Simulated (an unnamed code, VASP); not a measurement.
**Mn3Sn in VASP and in the unnamed code**

INCAR

```
SYSTEM = Mn3Sn
PREC = Accurate ; ENCUT = 540
EDIFF = 1E-6 ; ISMEAR = 0
SIGMA = 0.1 ; LREAL = .False.
LASPH = .True. ; NELM = 300
ALGO = All ; ISIF = 2
LWAVE = .False. ; LCHARG = .False.
ISPIN = 2 ; MAGMOM = 4 4 4 0
LORBIT = 11 ; LMAXMIX = 4
GGA = PS ; NBANDS = 38
GGA_COMPAT = .False. ; ISEARCH = 1
KPAR = 4
```

The input KPOINTS:

```
Automatic mesh
0
Gamma
  12 12 12
  0 0 0
```

The input POSCAR:

```
Mn3Sn
1.0
    0.0000000000      2.9545722334      2.9545722334
    2.9545722334      0.0000000000      2.9545722334
    2.9545722334      2.9545722334      0.0000000000
Mn Sn
3 1
Direct
    0.7500000000      0.7500000000      0.7500000000
    0.2500000000      0.2500000000      0.2500000000
    0.5000000000      0.5000000000      0.5000000000
    0.0000000000      0.0000000000      0.0000000000
```

Input for the unnamed code:

```yaml
crystal:
  lattice:
    - [0.0, 2.9545722334, 2.9545722334]
    - [2.9545722334, 0.0, 2.9545722334]
    - [2.9545722334, 2.9545722334, 0.0]
  atoms:
    - { symbol: Mn, position: [0.75, 0.75, 0.75], spin: 4.0 }
    - { symbol: Mn, position: [0.25, 0.25, 0.25], spin: 4.0 }
    - { symbol: Mn, position: [0.5, 0.5, 0.5], spin: 4.0 }
    - { symbol: Sn, position: [0.0, 0.0, 0.0] }
basis:
  ecutwfc: 420
kpoints:
  mp_grid: { grid: [12, 12, 12] }
hamiltonian:
  xc: pbesol
scf:
  occupations: { method: gaussian, width: 0.1 }
output:
  forces: true
  stress: true
  eigenvalues: true
  populations: true
magnetization:
  spin_polarized: true
```

Alike in both runs: task single point; functional PBEsol; k mesh 12 × 12 × 12; occupations gaussian, width 0.1 eV; collinear spin.

|  | VASP | unnamed code |
| --- | --- | --- |
| version | VASP 6.6.1 | unnamed code |
| potentials or method | VASP PAW PBE potentials, release 64 (Mn_pv, Sn_d) | scalar-relativistic, plane waves, PAW |
| plane-wave cutoff (eV) | 540 | 420 |
| valence electrons in the cell | 53 | 59 |

The unnamed code gave:

| Property | Result |
| --- | --- |
| gap on the k mesh at the Fermi level (eV) | none |
| pressure (GPa) | 3.0 |
| net moment per atom (μB) | 0.25 |
| size of the moment on the site where the two differ most (μB) | 2.80 |

Problem. Which values does VASP return?

Solution. gap on the k mesh at the Fermi level (eV): none; pressure (GPa): 3.3; net moment per atom (μB): 0.25; size of the moment on the site where the two differ most (μB): 2.87.

VASP's potentials were made for PBE, not for PBEsol. Site moments also hang on the region over which each program counts them. A gap of «none» marks a metal or a gap that the smearing closes. The functional is the same, so the differences come from potentials, cutoffs and numerics. VASP's potentials hold 53 valence electrons a cell and the unnamed code's 59, so a difference there can come from the potentials and not from the codes. The unnamed code's warnings: seeded moment not kept.

Time and hardware:

- unnamed code: 79 s of wall time on 1 thread (processor not recorded), started by `dft run input.yaml --threads 1 --pin off --max-ram 2560MiB --backend cpu --events-out ev --progress --plain --runs-dir out`.

Each run was timed once on a shared host, so it is rough. A run may also have computed things that aren't shown. The unnamed code was a development build. These times show the scale of the cost.
